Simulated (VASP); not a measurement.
# NbH8 (I4/mmm) in VASP: further runs

Runs on NbH8. Level: PBE. Tasks: single point.

Everything below comes from runs of VASP 6.6.1. Logs are shortened: lines on timing, memory, paths and dates and some standing lists are left out, and cuts for length are marked.

### 1 The cell of the first run

Symmetry: I4/mmm, No. 139, tetragonal system. The conventional cell has a = 7.080 Å, b = 7.080 Å, c = 2.850 Å, α = 90.00°, β = 90.00°, γ = 90.00°. Within 2.5 Å of Nb (site symmetry 4/mmm) lie 12 H at 1.85 to 1.99 Å. Within 2.9 Å of H (site symmetry m2m) lie 13 H at 1.94 to 2.85 Å and 2 Nb at 1.99 Å. H (site symmetry m2m) has 1 Nb at 1.85 Å and 4 H at 1.94 Å within 2.5 Å.

The cell was generated, and may not be a known phase.

### 2 Single point, PBE

The input, INCAR:

```
SYSTEM = NbH8
PREC = Accurate
ENCUT = 520
EDIFF = 1E-6
ISMEAR = 0
SIGMA = 0.1
LREAL = .FALSE.
LASPH = .TRUE.
NELM = 80
ALGO = Fast
ISIF = 2
LWAVE = .FALSE.
LCHARG = .FALSE.
GGA = PE
NBANDS = 20
```

The input, KPOINTS:

```
regular mesh
0
G
  14 14 14
  0 0 0
```

The input, POSCAR:

```
NbH8
1.0
   -3.5397860204      3.5397860204      1.4251052117
    3.5397860204     -3.5397860204      1.4251052117
    3.5397860204      3.5397860204     -1.4251052117
Nb H
1 8
Direct
    0.0000000000      0.0000000000      0.0000000000
    0.3614767519      0.3614767519      0.7229535038
    0.3614767519      0.6385232481      0.0000000000
    0.6385232481      0.6385232481      0.2770464962
    0.6385232481      0.3614767519      0.0000000000
    0.0000000000      0.2611367851      0.2611367851
    0.2611367851      0.0000000000      0.2611367851
    0.0000000000      0.7388632149      0.7388632149
    0.7388632149      0.0000000000      0.7388632149
```

Potentials or basis: VASP PAW PBE potentials, release 64 (Nb_sv, H).

On the command line:

```bash
cat potpaw_PBE.64/Nb_sv/POTCAR potpaw_PBE.64/H/POTCAR > POTCAR
mpirun -np 1 vasp_std > vasp.out
```

OUTCAR:

```text
SYSTEM = NbH8
   PREC = Accurate
   ENCUT = 520
   EDIFF = 1E-6
   ISMEAR = 0
   LREAL = .FALSE.
   LASPH = .TRUE.
   NELM = 80
   ISIF = 2
   GGA = PE

 ion  position               nearest neighbor table
   1  0.000  0.000  0.000-   6 1.85   7 1.85   8 1.85   9 1.85
   2  0.361  0.361  0.723-
   3  0.361  0.639  0.000-
   4  0.639  0.639  0.277-
   5  0.639  0.361  0.000-
   6  0.000  0.261  0.261-   1 1.85
   7  0.261  0.000  0.261-   1 1.85
   8  0.000  0.739  0.739-   1 1.85
   9  0.739  0.000  0.739-   1 1.85

  LATTYP: Found a body centered tetragonal cell.
 ALAT       =     7.0795720408
 C/A-ratio  =     0.4025964291

  Lattice vectors:

 A1 = (  -3.5397860204,   3.5397860204,   1.4251052117)
 A2 = (   3.5397860204,  -3.5397860204,   1.4251052117)
 A3 = (   3.5397860204,   3.5397860204,  -1.4251052117)

Analysis of symmetry for initial positions (statically):
=====================================================================
 Subroutine PRICEL returns:
 Original cell was already a primitive cell.

 Routine SETGRP: Setting up the symmetry group for a
 body centered tetragonal supercell.

 Subroutine GETGRP returns: Found 16 space group operations
 (whereof 16 operations were pure point group operations)
 out of a pool of 16 trial point group operations.

The static configuration has the point symmetry D_4h.

Analysis of symmetry for dynamics (positions and initial velocities):
=====================================================================
 Subroutine PRICEL returns:
 Original cell was already a primitive cell.

 Routine SETGRP: Setting up the symmetry group for a
 body centered tetragonal supercell.

 Subroutine GETGRP returns: Found 16 space group operations
 (whereof 16 operations were pure point group operations)
 out of a pool of 16 trial point group operations.

The dynamic configuration has the point symmetry D_4h.

 Subroutine INISYM returns: Found 16 space group operations
 (whereof 16 operations are pure point group operations),
 and found     1 'primitive' translations

----------------------------------------------------------------------------------------

                                     Primitive cell

  volume of cell :      71.4268

  direct lattice vectors                    reciprocal lattice vectors
    -3.539786020  3.539786020  1.425105212     0.000000000  0.141251476  0.350851289
     3.539786020 -3.539786020  1.425105212     0.141251476  0.000000000  0.350851289
     3.539786020  3.539786020 -1.425105212     0.141251476  0.141251476  0.000000000

  length of vectors
     5.204910663  5.204910663  5.204910663     0.378217670  0.378217670  0.199759753

  position of ions in fractional coordinates (direct lattice)
     0.000000000  0.000000000  0.000000000
     0.361476752  0.361476752  0.722953504
     0.361476752  0.638523248  0.000000000
     0.638523248  0.638523248  0.277046496
     0.638523248  0.361476752  0.000000000
     0.000000000  0.261136785  0.261136785
     0.261136785  0.000000000  0.261136785
     0.000000000  0.738863215  0.738863215
     0.738863215  0.000000000  0.738863215

  ion indices of the primitive-cell ions
   primitive index   ion index
                 1           1
                 2           2
                 3           3
                 4           4
                 5           5
                 6           6
                 7           7
                 8           8
                 9           9

----------------------------------------------------------------------------------------

 KPOINTS: regular mesh

Automatic generation of k-mesh.
 Grid dimensions read from file:
 generate k-points for:   14   14   14

 Generating k-lattice:

  Cartesian coordinates                     Fractional coordinates (reciprocal lattice)
     0.000000000  0.010089391  0.025060806     0.071428571  0.000000000 -0.000000000
     0.010089391  0.000000000  0.025060806     0.000000000  0.071428571 -0.000000000
     0.010089391  0.010089391  0.000000000     0.000000000  0.000000000  0.071428571

  Length of vectors
     0.027015548  0.027015548  0.014268554

  Shift w.r.t. Gamma in fractional coordinates (k-lattice)
     0.000000000  0.000000000  0.000000000

 Subroutine IBZKPT returns following result:
 ===========================================

 Found    244 irreducible k-points:

 Following reciprocal coordinates:
            Coordinates               Weight
  0.000000  0.000000  0.000000      1.000000
  0.071429  0.000000 -0.000000      8.000000
  0.142857  0.000000  0.000000      8.000000
  0.214286  0.000000 -0.000000      8.000000
  0.285714  0.000000  0.000000      8.000000
  0.357143  0.000000 -0.000000      8.000000
[... 16 lines left out ...]
  0.214286  0.142857 -0.000000     16.000000
  0.285714  0.142857 -0.000000     16.000000
 [... further k-points ...]
   k-points           NKPTS =    244   k-points in BZ     NKDIM =    244   number of bands    NBANDS=     20
   number of dos      NEDOS =    301   number of ions     NIONS =      9
   total plane-waves  NPLWV =  64000
   dimension x,y,z NGX =    40 NGY =   40 NGZ =   40
   dimension x,y,z NGXF=    80 NGYF=   80 NGZF=   80
   ions per type =               1   8
   NGX,Y,Z   is equivalent  to a cutoff of  12.78, 12.78, 12.78 a.u.
   NGXF,Y,Z  is equivalent  to a cutoff of  25.55, 25.55, 25.55 a.u.
 SYSTEM =  NbH8
   PREC   = accura    normal or accurate (medium, high low for compatibility)
   ISTART =      0    job   : 0-new  1-cont  2-samecut
   ICHARG =      2    charge: 1-file 2-atom 10-const
   ISPIN  =      1    spin polarized calculation?
   LNONCOLLINEAR =      F non collinear calculations
   LSORBIT =      F    spin-orbit coupling
   LASPH  =      T    aspherical Exc in radial PAW
   ENCUT  =  520.0 eV  38.22 Ry    6.18 a.u.   9.68  9.68  9.68*2*pi/ulx,y,z
   NELM   =     80;   NELMIN=  2; NELMDL= -5     # of ELM steps
   EDIFF  = 0.1E-05   stopping-criterion for ELM
   LREAL  =      F    real-space projection
   EDIFFG = 0.1E-04   stopping-criterion for IOM
   NSW    =      0    number of steps for IOM
   IBRION =     -1    ionic relax: 0-MD 1-quasi-New 2-CG
   NFREE  =      0    steps in history (QN), initial steepest desc. (CG)
   ISIF   =      2    stress and relaxation
   ISYM   =      2    0-nonsym 1-usesym 2-fastsym
   POTIM  = 0.5000    time-step for ionic-motion
   TEBEG  =    0.0;   TEEND  =   0.0 temperature during run
   PSTRESS=    0.0 pullay stress
   NELECT =      21.0000    total number of electrons
   NUPDOWN=      -1.0000    fix difference up-down
   EMIN   =  10.00;   EMAX   =-10.00  energy-range for DOS
   EFERMI =   0.00;   METHOD = LEGACY
   ISMEAR =     0;   SIGMA  =   0.10  broadening in eV -4-tet -1-fermi 0-gaus
   EFERMI_NEDOS =   21; number of points for ismear=-14 and -15
   IALGO  =     68    algorithm
   IMIX   =      4    mixing-type and parameters
     AMIX     =   0.40;   BMIX     =  1.00
     AMIX_MAG =   1.60;   BMIX_MAG =  1.00
  volume/ion in A,a.u.               =       7.94        53.56
  Fermi-wavevector in a.u.,A,eV,Ry     =   1.088582  2.057121 16.123036  1.185010
  Thomas-Fermi vector in A             =   2.224766
   LORBIT       =      0    0 simple, 1 ext, 2 COOP (PROOUT), +10 PAW based schemes
   GGA     = PE    functional components
   LHFCALC =     F    Hartree Fock is set to
   AEXX    =    0.0000 exact exchange contribution
   IVDW    =     0    specifies the selected vdW correction
   LEPSILON=     F    determine dielectric tensor
   LRPA    =     F    only Hartree local field effects (RPA)
 non-spin polarized calculation
 RMM-DIIS sequential band-by-band and
 Gauss-broadening in eV      SIGMA  =   0.10
  energy-cutoff  :      520.00
  volume of cell :       71.43
 maximum number of plane-waves:      1953
   NGX = 19   NGY = 19   NGZ = 19

 number of electron      21.0000004 magnetization

 Free energy of the ion-electron system (eV)
  ---------------------------------------------------
  ext. energy  EPLUGINS =         0.00000000
  ---------------------------------------------------
  free energy    TOTEN  =       -32.17818333 eV

  energy without entropy =      -32.17065636  energy(sigma->0) =      -32.17441984

 E-fermi :   0.3701     XC(G=0):  -8.6642

 val. band max:        0.3664660114   @ k =  -0.0714  -0.2857   0.0714
 cond. band min:       0.3810896190   @ k =  -0.0714  -0.2143   0.0714
 fundamental gap:      0.0146236076
 Fermi energy:         0.3701352658

 k-point     1 :       0.0000    0.0000    0.0000
  band No.  band energies     occupation
      1     -53.5543      2.00000
      2     -29.7029      2.00000
      3     -29.7029      2.00000
      4     -29.1938      2.00000
      5      -7.7127      2.00000
      6      -2.9072      2.00000
[... 12 lines left out ...]
     19      12.8503      0.00000
     20      12.8596      0.00000

 k-point     2 :       0.0714    0.0000   -0.0000
  band No.  band energies     occupation
      1     -53.5486      2.00000
      2     -29.6957      2.00000
      3     -29.6957      2.00000
      4     -29.2489      2.00000
      5      -7.5825      2.00000
      6      -3.0222      2.00000
[... 12 lines left out ...]
     19      12.6915      0.00000
     20      12.7032      0.00000
[... 465 lines left out ...]
      3     -29.5844      2.00000
      4     -29.5841      2.00000
      5      -5.0913      2.00000
      6      -3.8504      2.00000
[... 12 lines left out ...]
     19       9.4245      0.00000
     20      10.3726      0.00000

 k-point    24 :       0.2857    0.1429   -0.0000
  band No.  band energies     occupation
      1     -53.4431      2.00000
      2     -30.1865      2.00000
      3     -29.5638      2.00000
      4     -29.5636      2.00000
      5      -4.3308      2.00000
      6      -4.0281      2.00000
[... 12 lines left out ...]
     19       9.5380      0.00000
     20      10.5299      0.00000

 [... further k-points ...]

------------------------ aborting loop because EDIFF is reached ----------------------------------------

  FORCE on cell =-STRESS in cart. coord.  units (eV):
  Direction    XX          YY          ZZ          XY          YZ          ZX
  --------------------------------------------------------------------------------------
  -------------------------------------------------------------------------------------
  Total       -0.1237309     -0.1237309     -0.1516500      0.0000000      0.0000000      0.0000000
  in kB       -2.7754146     -2.7754146     -3.4016682      0.0000000      0.0000000      0.0000000
  external PRESSURE =      -2.9841658 kB  Pullay stress =       0.0000000 kB

 VOLUME and BASIS-vectors are now :
 -----------------------------------------------------------------------------
  energy-cutoff  :      520.00
  volume of cell :       71.43
      direct lattice vectors                 reciprocal lattice vectors
    -3.539786020  3.539786020  1.425105212     0.000000000  0.141251476  0.350851289
     3.539786020 -3.539786020  1.425105212     0.141251476  0.000000000  0.350851289
     3.539786020  3.539786020 -1.425105212     0.141251476  0.141251476  0.000000000

 POSITION                                       TOTAL-FORCE (eV/Angst)
 -----------------------------------------------------------------------------------
      0.00000      0.00000      0.00000        -0.000000      0.000000     -0.000000
      2.55910      2.55910      0.00000         0.003355      0.003355     -0.000000
      0.98069     -0.98069      1.42511        -0.003355      0.003355     -0.000000
      0.98069      0.98069      1.42511        -0.003355     -0.003355      0.000000
     -0.98069      0.98069      1.42511         0.003355     -0.003355      0.000000
      1.84874      0.00000      0.00000        -0.005511      0.000000     -0.000000
      0.00000      1.84874      0.00000        -0.000000     -0.005511     -0.000000
      5.23084      0.00000      0.00000         0.005511      0.000000      0.000000
      0.00000      5.23084      0.00000        -0.000000      0.005511      0.000000
 -----------------------------------------------------------------------------------
    total drift:                               -0.000000      0.000000      0.000000

  FREE ENERGIE OF THE ION-ELECTRON SYSTEM (eV)
  ---------------------------------------------------
  free  energy   TOTEN  =       -32.1781833279 eV

  energy  without entropy=      -32.1706563612  energy(sigma->0) =      -32.17441984
```

Wall time 15 min (1 thread of Oxide Virtual Turin-like, shared host); peak memory 0.44 GiB.

What came out:

| Quantity | Value |
| --- | --- |
| Free energy | -32.1782 eV |
| Pressure | -0.3 GPa |
| Largest force | 0.006 eV/Å |
| Band gap on the k mesh | zero (an odd number of electrons rules out a gap without spin polarisation) |

Forces in eV/Å, atoms in the order of the input:
```
Nb   0.000  0.000  0.000
H    0.003  0.003  0.000
H   -0.003  0.003  0.000
H   -0.003 -0.003  0.000
H    0.003 -0.003  0.000
H   -0.006  0.000  0.000
H    0.000 -0.006  0.000
H    0.006  0.000  0.000
H    0.000  0.006  0.000
```

Levels at points of the mesh, in eV from the Fermi level:
```
           k point  band 6  band 7  band 8  band 9  band 10  band 11  band 12  band 13  band 14  band 15
(0.00, 0.00, 0.00)   -3.28   -3.28   -3.13   -3.03    -2.86     2.52     2.52     3.18     3.18     4.64
(0.50, 0.00, 0.00)   -4.53   -3.39   -2.83   -2.42    -0.39    -0.29     1.52     1.70     6.24     7.01
(0.50, 0.50, 0.00)   -5.07   -3.53   -2.92   -2.82    -1.97     1.54     3.18     3.23     3.58     6.45
(0.50, 0.50, 0.50)   -4.66   -4.66   -4.25   -2.21    -1.60     3.22     3.22     3.27     3.27     4.23
```

Caveat: an odd number of electrons without spin polarisation forces a metal; a magnetic or distorted state may lie lower.

(Part 1 of 2 ends here.)
